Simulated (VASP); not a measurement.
# ZrS2 (P-3m1) in VASP: single point with PBE

Aim: the single point of ZrS2 with PBE.

Everything below comes from runs of VASP 6.6.1. Logs are shortened: lines on timing, memory, paths and dates and some standing lists are left out, and cuts for length are marked.

## (1) The cell of the first run

The structure is trigonal, space group P-3m1 (No. 164). The conventional cell has a = 3.685 Å, b = 3.685 Å, c = 6.757 Å, α = 90.00°, β = 90.00°, γ = 120.00°. Zr (site symmetry -3m) has 6 S at 2.57 Å within 3.4 Å. S (site symmetry 3m) has 3 Zr at 2.57 Å within 3.4 Å.

## (2) Single point, PBE

The input, INCAR:

```
SYSTEM = ZrS2
PREC = Accurate ; ENCUT = 500
EDIFF = 1E-6 ; ISMEAR = 0
SIGMA = 0.02 ; LREAL = .False.
LASPH = .True. ; NELM = 120
ALGO = Normal ; ISIF = 2
LWAVE = .False. ; LCHARG = .True.
GGA = PE ; LELF = .True.
LVHAR = .True. ; NBANDS = 19
GGA_COMPAT = .False.
```

The input, KPOINTS:

```
Automatic mesh
0
Gamma
  18 18 9
  0 0 0
```

The input, POSCAR:

```
ZrS2
1.0
    3.6852159515      0.0000000000      0.0000000000
   -1.8426079758      3.1914906324      0.0000000000
    0.0000000000      0.0000000000      6.7570934289
Zr S
1 2
Direct
    0.0000000000      0.0000000000      0.0000000000
    0.6666666667      0.3333333333      0.7856616307
    0.3333333333      0.6666666667      0.2143383693
```

Potentials or basis: VASP PAW PBE potentials, release 64 (Zr_sv, S).

Started as:

```console
> cat potpaw_PBE.64/Zr_sv/POTCAR potpaw_PBE.64/S/POTCAR > POTCAR
> mpirun -np 1 vasp_std > vasp.out
```

OUTCAR:

```text
SYSTEM = ZrS2
   PREC = Accurate
   ENCUT = 500
   EDIFF = 1E-6
   ISMEAR = 0
   LREAL = .False.
   LASPH = .True.
   NELM = 120
   ISIF = 2
   GGA = PE

 ion  position               nearest neighbor table
   1  0.000  0.000  0.000-   2 2.57   3 2.57   3 2.57   2 2.57   2 2.57   3 2.57
   2  0.667  0.333  0.786-   1 2.57   1 2.57   1 2.57
   3  0.333  0.667  0.214-   1 2.57   1 2.57   1 2.57

  LATTYP: Found a hexagonal cell.
 ALAT       =     3.6852159515
 C/A-ratio  =     1.8335678337

  Lattice vectors:

 A1 = (   3.6852159515,   0.0000000000,   0.0000000000)
 A2 = (  -1.8426079758,   3.1914906324,   0.0000000000)
 A3 = (   0.0000000000,   0.0000000000,   6.7570934289)

Analysis of symmetry for initial positions (statically):
=====================================================================
 Subroutine PRICEL returns:
 Original cell was already a primitive cell.

 Routine SETGRP: Setting up the symmetry group for a
 hexagonal supercell.

 Subroutine GETGRP returns: Found 12 space group operations
 (whereof 12 operations were pure point group operations)
 out of a pool of 24 trial point group operations.

The static configuration has the point symmetry D_3d.

Analysis of symmetry for dynamics (positions and initial velocities):
=====================================================================
 Subroutine PRICEL returns:
 Original cell was already a primitive cell.

 Routine SETGRP: Setting up the symmetry group for a
 hexagonal supercell.

 Subroutine GETGRP returns: Found 12 space group operations
 (whereof 12 operations were pure point group operations)
 out of a pool of 24 trial point group operations.

The dynamic configuration has the point symmetry D_3d.

 Subroutine INISYM returns: Found 12 space group operations
 (whereof 12 operations are pure point group operations),
 and found     1 'primitive' translations

----------------------------------------------------------------------------------------

                                     Primitive cell

  volume of cell :      79.4724

  direct lattice vectors                    reciprocal lattice vectors
     3.685215952  0.000000000  0.000000000     0.271354518  0.156666604  0.000000000
    -1.842607976  3.191490632  0.000000000     0.000000000  0.313333209  0.000000000
     0.000000000  0.000000000  6.757093429     0.000000000  0.000000000  0.147992626

  length of vectors
     3.685215952  3.685215951  6.757093429     0.313333209  0.313333209  0.147992626

  position of ions in fractional coordinates (direct lattice)
     0.000000000  0.000000000  0.000000000
     0.666666667  0.333333333  0.785661631
     0.333333333  0.666666667  0.214338369

  ion indices of the primitive-cell ions
   primitive index   ion index
                 1           1
                 2           2
                 3           3

----------------------------------------------------------------------------------------

 KPOINTS: Automatic mesh

Automatic generation of k-mesh.
 Grid dimensions read from file:
 generate k-points for:   18   18    9

 Generating k-lattice:

  Cartesian coordinates                     Fractional coordinates (reciprocal lattice)
     0.015075251  0.008703700  0.000000000     0.055555556 -0.000000000  0.000000000
     0.000000000  0.017407400  0.000000000     0.000000000  0.055555556  0.000000000
     0.000000000  0.000000000  0.016443625     0.000000000  0.000000000  0.111111111

  Length of vectors
     0.017407400  0.017407400  0.016443625

  Shift w.r.t. Gamma in fractional coordinates (k-lattice)
     0.000000000  0.000000000  0.000000000

 Subroutine IBZKPT returns following result:
 ===========================================

 Found    293 irreducible k-points:

 Following reciprocal coordinates:
            Coordinates               Weight
  0.000000  0.000000  0.000000      1.000000
  0.055556 -0.000000  0.000000      6.000000
  0.111111 -0.000000  0.000000      6.000000
  0.166667 -0.000000  0.000000      6.000000
  0.222222 -0.000000  0.000000      6.000000
  0.277778 -0.000000  0.000000      6.000000
[... 16 lines left out ...]
  0.333333  0.111111  0.000000     12.000000
  0.388889  0.111111  0.000000     12.000000
 [... further k-points ...]
   k-points           NKPTS =    293   k-points in BZ     NKDIM =    293   number of bands    NBANDS=     19
   number of dos      NEDOS =    301   number of ions     NIONS =      3
   total plane-waves  NPLWV =  39200
   dimension x,y,z NGX =    28 NGY =   28 NGZ =   50
   dimension x,y,z NGXF=    56 NGYF=   56 NGZF=  100
   ions per type =               1   2
   NGX,Y,Z   is equivalent  to a cutoff of  12.63, 12.63, 12.30 a.u.
   NGXF,Y,Z  is equivalent  to a cutoff of  25.26, 25.26, 24.60 a.u.
 SYSTEM =  ZrS2
   PREC   = accura    normal or accurate (medium, high low for compatibility)
   ISTART =      0    job   : 0-new  1-cont  2-samecut
   ICHARG =      2    charge: 1-file 2-atom 10-const
   ISPIN  =      1    spin polarized calculation?
   LNONCOLLINEAR =      F non collinear calculations
   LSORBIT =      F    spin-orbit coupling
   LASPH  =      T    aspherical Exc in radial PAW
   ENCUT  =  500.0 eV  36.75 Ry    6.06 a.u.   6.72  6.72 12.32*2*pi/ulx,y,z
   NELM   =    120;   NELMIN=  2; NELMDL= -5     # of ELM steps
   EDIFF  = 0.1E-05   stopping-criterion for ELM
   LREAL  =      F    real-space projection
   EDIFFG = 0.1E-04   stopping-criterion for IOM
   NSW    =      0    number of steps for IOM
   IBRION =     -1    ionic relax: 0-MD 1-quasi-New 2-CG
   NFREE  =      0    steps in history (QN), initial steepest desc. (CG)
   ISIF   =      2    stress and relaxation
   ISYM   =      2    0-nonsym 1-usesym 2-fastsym
   POTIM  = 0.5000    time-step for ionic-motion
   TEBEG  =    0.0;   TEEND  =   0.0 temperature during run
   PSTRESS=    0.0 pullay stress
   NELECT =      24.0000    total number of electrons
   NUPDOWN=      -1.0000    fix difference up-down
   EMIN   =  10.00;   EMAX   =-10.00  energy-range for DOS
   EFERMI =   0.00;   METHOD = LEGACY
   ISMEAR =     0;   SIGMA  =   0.02  broadening in eV -4-tet -1-fermi 0-gaus
   EFERMI_NEDOS =   21; number of points for ismear=-14 and -15
   IALGO  =     38    algorithm
   IMIX   =      4    mixing-type and parameters
     AMIX     =   0.40;   BMIX     =  1.00
     AMIX_MAG =   1.60;   BMIX_MAG =  1.00
  volume/ion in A,a.u.               =      26.49       178.77
  Fermi-wavevector in a.u.,A,eV,Ry     =   1.098347  2.075576 16.413623  1.206367
  Thomas-Fermi vector in A             =   2.234723
   LORBIT       =      0    0 simple, 1 ext, 2 COOP (PROOUT), +10 PAW based schemes
   GGA     = PE    functional components
   LHFCALC =     F    Hartree Fock is set to
   AEXX    =    0.0000 exact exchange contribution
   IVDW    =     0    specifies the selected vdW correction
   LEPSILON=     F    determine dielectric tensor
   LRPA    =     F    only Hartree local field effects (RPA)
 non-spin polarized calculation
 Gauss-broadening in eV      SIGMA  =   0.02
  energy-cutoff  :      500.00
  volume of cell :       79.47
 maximum number of plane-waves:      2058
 NGX is ok and might be reduce to    28

 number of electron      24.0000001 magnetization

 Free energy of the ion-electron system (eV)
  ---------------------------------------------------
  ext. energy  EPLUGINS =         0.00000000
  ---------------------------------------------------
  free energy    TOTEN  =       -21.44280908 eV

  energy without entropy =      -21.44280908  energy(sigma->0) =      -21.44280908

 E-fermi :   3.1300     XC(G=0):  -8.6451

 val. band max:        2.9371453369   @ k =   0.0000   0.0000   0.0000
 cond. band min:       4.0742623400   @ k =   0.5000   0.0000   0.4444
 fundamental gap:      1.1371170031
 Fermi energy:         3.1300213713

 k-point     1 :       0.0000    0.0000    0.0000
  band No.  band energies     occupation
      1     -45.9578      2.00000
      2     -24.0117      2.00000
      3     -23.8629      2.00000
      4     -23.8629      2.00000
      5      -9.4330      2.00000
      6      -8.2336      2.00000
[... 11 lines left out ...]
     18       8.5253      0.00000
     19       9.1040      0.00000

 k-point     2 :       0.0556   -0.0000    0.0000
  band No.  band energies     occupation
      1     -45.9573      2.00000
      2     -24.0101      2.00000
      3     -23.8705      2.00000
      4     -23.8645      2.00000
      5      -9.4020      2.00000
      6      -8.2393      2.00000
[... 11 lines left out ...]
     18       8.6602      0.00000
     19       9.3735      0.00000

 k-point     3 :       0.1111   -0.0000    0.0000
  band No.  band energies     occupation
      1     -45.9557      2.00000
      2     -24.0054      2.00000
      3     -23.8925      2.00000
      4     -23.8692      2.00000
      5      -9.3116      2.00000
      6      -8.2554      2.00000
[... 11 lines left out ...]
     18       9.0311      0.00000
     19       9.9306      0.00000

 k-point     4 :       0.1667   -0.0000    0.0000
  band No.  band energies     occupation
      1     -45.9534      2.00000
      2     -23.9983      2.00000
      3     -23.9258      2.00000
      4     -23.8764      2.00000
      5      -9.1709      2.00000
      6      -8.2790      2.00000
[... 407 lines left out ...]
     18      10.6761      0.00000
     19      11.3411      0.00000

 k-point    23 :       0.3333    0.1111    0.0000
  band No.  band energies     occupation
      1     -45.9416      2.00000
      2     -24.0759      2.00000
      3     -23.9617      2.00000
      4     -23.9271      2.00000
      5      -8.5359      2.00000
      6      -8.2401      2.00000
[... 11 lines left out ...]
     18      10.5079      0.00000
     19      10.9490      0.00000

 k-point    24 :       0.3889    0.1111    0.0000
  band No.  band energies     occupation
      1     -45.9401      2.00000
      2     -24.0939      2.00000
      3     -23.9571      2.00000
      4     -23.9334      2.00000
      5      -8.5242      2.00000
      6      -8.1553      2.00000
[... 11 lines left out ...]
     18      10.3316      0.00000
     19      10.8108      0.00000

 [... further k-points ...]

------------------------ aborting loop because EDIFF is reached ----------------------------------------

  FORCE on cell =-STRESS in cart. coord.  units (eV):
  Direction    XX          YY          ZZ          XY          YZ          ZX
  --------------------------------------------------------------------------------------
  -------------------------------------------------------------------------------------
  Total       -0.0242537     -0.0242537      0.0007219      0.0000000      0.0000000      0.0000000
  in kB       -0.4889591     -0.4889591      0.0145533      0.0000000      0.0000000      0.0000000
  external PRESSURE =      -0.3211217 kB  Pullay stress =       0.0000000 kB

 VOLUME and BASIS-vectors are now :
 -----------------------------------------------------------------------------
  energy-cutoff  :      500.00
  volume of cell :       79.47
      direct lattice vectors                 reciprocal lattice vectors
     3.685215952  0.000000000  0.000000000     0.271354518  0.156666604  0.000000000
    -1.842607976  3.191490632  0.000000000     0.000000000  0.313333209  0.000000000
     0.000000000  0.000000000  6.757093429     0.000000000  0.000000000  0.147992626

 POSITION                                       TOTAL-FORCE (eV/Angst)
 -----------------------------------------------------------------------------------
      0.00000      0.00000      0.00000        -0.000000     -0.000000      0.000000
      1.84261      1.06383      5.30879        -0.000000     -0.000000     -0.008545
     -0.00000      2.12766      1.44830         0.000000      0.000000      0.008545
 -----------------------------------------------------------------------------------
    total drift:                               -0.000000     -0.000000      0.000000

  FREE ENERGIE OF THE ION-ELECTRON SYSTEM (eV)
  ---------------------------------------------------
  free  energy   TOTEN  =       -21.4428090817 eV

  energy  without entropy=      -21.4428090817  energy(sigma->0) =      -21.44280908
```

Run time: 14 min. Hardware: 1 thread of Intel Xeon 8259CL, shared host; peak memory 0.48 GiB.

Results:

```yaml
Free_energy: -21.4428 eV
Pressure: 0.0 GPa
Largest_force: 0.009 eV/Å
Band_gap_on_the_k_mesh: 1.14 eV (least direct gap 1.69 eV)
```

Forces on the atoms (eV/Å):
```
Zr   0.000  0.000  0.000
S    0.000  0.000 -0.009
S    0.000  0.000  0.009
```

Caveat: this functional lacks dispersion, which binds layers or chains, so the pressure and a relaxed spacing across them are unreliable.
